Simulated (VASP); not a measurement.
Mg3CdS2, 6 atoms in the cell. It takes space group P6/mmm (No. 191, hexagonal). Conventional cell: a = 6.676 Å, b = 6.676 Å, c = 3.464 Å, α = 90.00°, β = 90.00°, γ = 120.00°. Within 3.5 Å of Mg (site symmetry mmm) lie 4 S at 2.59 Å and 6 Mg at 3.34 to 3.46 Å. Cd (site symmetry 6/mmm) has 2 Cd at 3.46 Å and 12 Mg at 3.76 Å and 6 S at 3.85 Å within 4.6 Å. S (site symmetry -6m2) has 6 Mg at 2.59 Å and 2 S at 3.46 Å within 3.5 Å. The cell was generated, and may not be a known phase.

| Property | Result |
| --- | --- |
| Program | VASP 6.6.1 |
| Task | single point |
| Functional | PBE |
| Potentials or basis | VASP PAW PBE potentials, release 64 (Mg, Cd, S) |
| Cutoff | 520 eV |
| k mesh | 6 × 6 × 10 |
| Occupations | gaussian, width 0.1 eV |
| Spin | no spin polarisation |
| Dipole correction | no |
| Further INCAR settings | ALGO = Normal; EDIFF = 1e-07; NBANDS = 24 |

Potentials or basis: VASP PAW PBE potentials, release 64 (Mg, Cd, S).

The run is started by

```console
$ cat potpaw_PBE.64/Mg/POTCAR potpaw_PBE.64/Cd/POTCAR potpaw_PBE.64/S/POTCAR > POTCAR
$ mpirun -np 1 vasp_std > vasp.out
```

Hardware: 1 thread of Intel(R) Xeon(R) Platinum 8488C (Sapphire Rapids), on a shared host.

Problem. Estimate the wall time of this run.

Solution. Wall time 110 s on 1 thread of Intel(R) Xeon(R) Platinum 8488C (Sapphire Rapids) (shared host), peak memory 0.34 GiB. Counts: scf iterations 13, k points 42.
